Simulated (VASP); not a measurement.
MgS: single point with LDA

MgS:

```
CELL_PARAMETERS angstrom
0.01554 2.57505 2.55993
2.57505 0.01554 2.55993
2.59059 2.59059 0.00000
ATOMIC_POSITIONS crystal
Mg 0.00000 0.00000 0.00000
S 0.50000 0.50000 0.50000
```

This cell differs from its parent crystal: strained cell.

```yaml
Program: VASP 6.6.1
Task: single point
Functional: LDA
Potentials_or_basis: VASP PAW LDA potentials, release 64 (Mg, S)
Cutoff: 600 eV
k_mesh: 6 × 6 × 6
Occupations: gaussian, width 0.02 eV
Spin: no spin polarisation
```

The pressure is -1.0 GPa and the band gap on the k mesh is 2.54 eV (least direct gap 3.72 eV).

Stress tensor (GPa, compression positive):
```
-1.27 -0.68  0.00
-0.68 -1.27  0.00
 0.00  0.00 -0.59
```

Levels at points of the mesh, in eV from the valence-band top:
| k point | band 1 | band 2 | band 3 | band 4 | band 5 | band 6 | band 7 | band 8 |
| --- | --- | --- | --- | --- | --- | --- | --- | --- |
| (0.00, 0.00, 0.00) | -12.92 | -0.11 | -0.08 | 0.00 | 3.72 | 7.62 | 7.79 | 7.83 |
| (0.50, 0.00, 0.00) | -11.47 | -5.15 | -0.76 | -0.70 | 4.32 | 6.60 | 6.75 | 10.15 |
| (0.50, 0.50, 0.00) | -11.07 | -4.51 | -1.96 | -1.80 | 2.54 | 4.06 | 12.13 | 12.80 |
| (0.00, 0.00, 0.50) | -11.51 | -5.19 | -0.69 | -0.66 | 4.41 | 6.76 | 6.77 | 10.19 |
| (0.50, 0.00, 0.50) | -11.09 | -4.52 | -1.88 | -1.82 | 2.58 | 4.08 | 12.05 | 12.78 |

Run time: 17 s on 1 thread of Intel Xeon 8481C (shared host), peak memory 0.16 GiB.

Caveat: the cell differs from its parent crystal (strained cell). A k mesh can miss the band edges.
